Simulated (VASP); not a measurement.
Wanted: the native input for a VASP 6.6.1 run.

```
Task                               : single point
Functional                         : HSE06
Potentials or basis                : VASP PAW PBE potentials, release 64 (Ag, I)
Cutoff                             : 400 eV
k mesh                             : 4 × 4 × 4
Occupations                        : gaussian, width 0.01 eV
Spin                               : non-collinear spin, zero start, spin-orbit coupling
Starting moments                   : [[0.0, 0.0, 0.0], [0.0, 0.0, 0.0]] μB
Dipole correction                  : no
Grid for exact exchange (PRECFOCK) : Normal
Further INCAR settings             : ALGO = Normal; EDIFF = 1e-06; NBANDS = 30
Share of exact exchange            : 0.25
Screening parameter                : 0.2079 1/Å
```

AgI:

```
CELL_PARAMETERS angstrom
-2.32432 2.32432 3.29075
2.32432 -2.32432 3.29075
2.32432 2.32432 -3.29075
ATOMIC_POSITIONS crystal
Ag 0.25000 0.75000 0.50000
I 0.00000 0.00000 0.00000
```

These files were run (other wordings do the same):

POSCAR

```
AgI
1.0
   -2.3243249430      2.3243249430      3.2907521190
    2.3243249430     -2.3243249430      3.2907521190
    2.3243249430      2.3243249430     -3.2907521190
Ag I
1 1
Direct
    0.2500000000      0.7500000000      0.5000000000
    0.0000000000      0.0000000000      0.0000000000
```

INCAR.step1

```
PREC     = Accurate       # precision mode
ENCUT    = 400            # plane-wave cutoff, eV
EDIFF    = 1E-5           # SCF threshold, eV
ISMEAR   = 0              # smearing method
SIGMA    = 0.01           # smearing width, eV
LREAL    = F              # projectors in reciprocal space
LASPH    = T              # aspherical terms in the spheres
NELM     = 200            # most SCF steps
ALGO     = Normal         # electronic algorithm
ISIF     = 2              # what is computed and relaxed
LWAVE    = T              # write WAVECAR
LCHARG   = F              # write CHGCAR
LNONCOLLINEAR= T              # non-collinear magnetism
MAGMOM   = 0 0 0 0 0 0    # initial moments
LORBIT   = 11             # projections on sites
LSORBIT  = T              # spin-orbit coupling
GGA_COMPAT= F            
LORBMOM  = T            
LMAXMIX  = 4              # l up to which the mixer works
NBANDS   = 30             # bands
GGA      = PE             # functional
KPAR     = 4
```

INCAR.step2

```
PREC     = Accurate       # precision mode
ENCUT    = 400            # plane-wave cutoff, eV
EDIFF    = 1E-6           # SCF threshold, eV
ISMEAR   = 0              # smearing method
SIGMA    = 0.01           # smearing width, eV
LREAL    = F              # projectors in reciprocal space
LASPH    = T              # aspherical terms in the spheres
NELM     = 200            # most SCF steps
ALGO     = Normal         # electronic algorithm
ISIF     = 2              # what is computed and relaxed
LWAVE    = F              # write WAVECAR
LCHARG   = F              # write CHGCAR
LNONCOLLINEAR= T              # non-collinear magnetism
MAGMOM   = 0 0 0 0 0 0    # initial moments
LORBIT   = 11             # projections on sites
LSORBIT  = T              # spin-orbit coupling
GGA_COMPAT= F            
LORBMOM  = T            
LMAXMIX  = 4              # l up to which the mixer works
GGA      = PE             # functional
LHFCALC  = T              # exact exchange
HFSCREEN = 0.2079         # screening, 1/A
PRECFOCK = Normal       
NBANDS   = 30             # bands
ISTART   = 1            
KPAR     = 4
```

KPOINTS

```
regular mesh
0
Gamma
  4 4 4
```

Potentials or basis: VASP PAW PBE potentials, release 64 (Ag, I).

Command:

```bash
$ cat potpaw_PBE.64/Ag/POTCAR potpaw_PBE.64/I/POTCAR > POTCAR
$ cp INCAR.step1 INCAR
$ mpirun -np 4 vasp_ncl > vasp.out
$ cp INCAR.step2 INCAR
$ mpirun -np 4 vasp_ncl > vasp.out
```

It gave:

- Pressure: 0.4 GPa
- Net moment: 0.00 μB per cell
- Valence electrons inside the program's atomic spheres: Ag 9.84; I 4.38

Caveat: the k points lie up to 0.41 Å⁻¹ apart; the PAW data sets were made with another functional, which shifts forces and pressure a little.

Wall time 7.3 min on 4 MPI ranks on Intel(R) Xeon(R) 6975P-C (Granite Rapids), with other jobs on the host, peak memory 0.4 GiB a rank.
